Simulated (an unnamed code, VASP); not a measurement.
**One calculation of Na2S, two programs**

```
Na S
1.0
     0.00000    3.52404    3.13248
     3.52404    0.00000    3.13248
     3.52404    3.52404    0.00000
Na S
2 1
Direct
  0.25000 0.25000 0.25000
  0.75000 0.75000 0.75000
  0.00000 0.00000 0.00000
```

Change from the starting cell: strain +0.080 along x and y, -0.040 along z, atoms carried along.

Alike in both runs: task single point; functional PBE; k mesh 6 × 6 × 6; occupations gaussian, width 0.05 eV; no spin polarisation.

```csv
,VASP,unnamed code
version,VASP 6.6.1,unnamed code
potentials or method,"VASP PAW PBE potentials, release 64 (Na_pv, S)","scalar-relativistic, plane waves, PAW"
plane-wave cutoff (eV),500,420
valence electrons in the cell,20,24
```

|  | VASP | unnamed code | unnamed code less VASP |
| --- | --- | --- | --- |
| gap on the k mesh at the Fermi level (eV) | 2.00 | 2.00 | +0.001 |
| least direct gap on the mesh (eV) | 2.00 | 2.00 | +0.001 |
| pressure (GPa) | -2.3 | -2.2 | +0.02 |
| traceless stress, the component that is largest in VASP (GPa) | 2.75 | 2.75 | -0.002 |

With one functional, cell and mesh, what is left measures potentials, basis and numerics. VASP's potentials hold 20 valence electrons a cell and the unnamed code's 24, so a difference there can come from the potentials and not from the codes.

Cost of the runs:

- unnamed code: 2.4 s of wall time on 1 thread of an Arm Neoverse V2, started by `dft run input.yaml --threads 1 --pin off --max-ram 2560MiB --backend cpu --events-out ev --progress --plain --runs-dir out`.

Each time is that of a single run on a host shared with other jobs, which can slow it. A run may also have computed things that aren't shown. The unnamed code was a development build. These times show the scale of the cost.
